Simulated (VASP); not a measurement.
PtICl: single point with PBE

Crystal: PtICl.

```
CELL_PARAMETERS angstrom
4.98804 0.00098 -0.00243
0.01500 5.66588 -0.00856
1.29405 2.60208 4.44526
ATOMIC_POSITIONS crystal
Pt 0.00000 0.50000 0.50000
I 0.50000 0.50000 0.50000
Cl 0.50000 0.00000 0.50000
```

The cell was generated, and may not be a known phase.

```json
{
  "Program": "VASP 6.6.1",
  "Task": "single point",
  "Functional": "PBE",
  "Potentials or basis": "VASP PAW PBE potentials, release 64 (Pt, I, Cl)",
  "Cutoff": "500 eV",
  "k mesh": "3 × 3 × 3",
  "Occupations": "gaussian, width 0.15 eV",
  "Spin": "no spin polarisation",
  "Dipole correction": "no",
  "Further INCAR settings": "ALGO = Normal; EDIFF = 1e-06; NBANDS = 19"
}
```

```
Pressure               : -0.3 GPa
Band gap on the k mesh : zero (bands 12 and 13 overlap by 0.20 eV)
```

Stress tensor (GPa, compression positive):
```
-0.57 -0.01  0.00
-0.01 -0.07  0.00
 0.00  0.00 -0.18
```

Levels at points of the mesh, in eV from the Fermi level:
| k point | band 8 | band 9 | band 10 | band 11 | band 12 | band 13 | band 14 | band 15 | band 16 | band 17 |
| --- | --- | --- | --- | --- | --- | --- | --- | --- | --- | --- |
| (0.00, 0.00, 0.00) | -1.32 | -1.32 | -1.26 | -0.52 | -0.48 | 0.73 | 1.61 | 6.07 | 6.64 | 7.63 |

Wall time 28 s on 1 thread of Intel Xeon 8481C (shared host), peak memory 0.25 GiB.

Caveat: the k points lie up to 0.45 Å⁻¹ apart; spin-orbit coupling is left out, which moves the levels of the heavy elements.
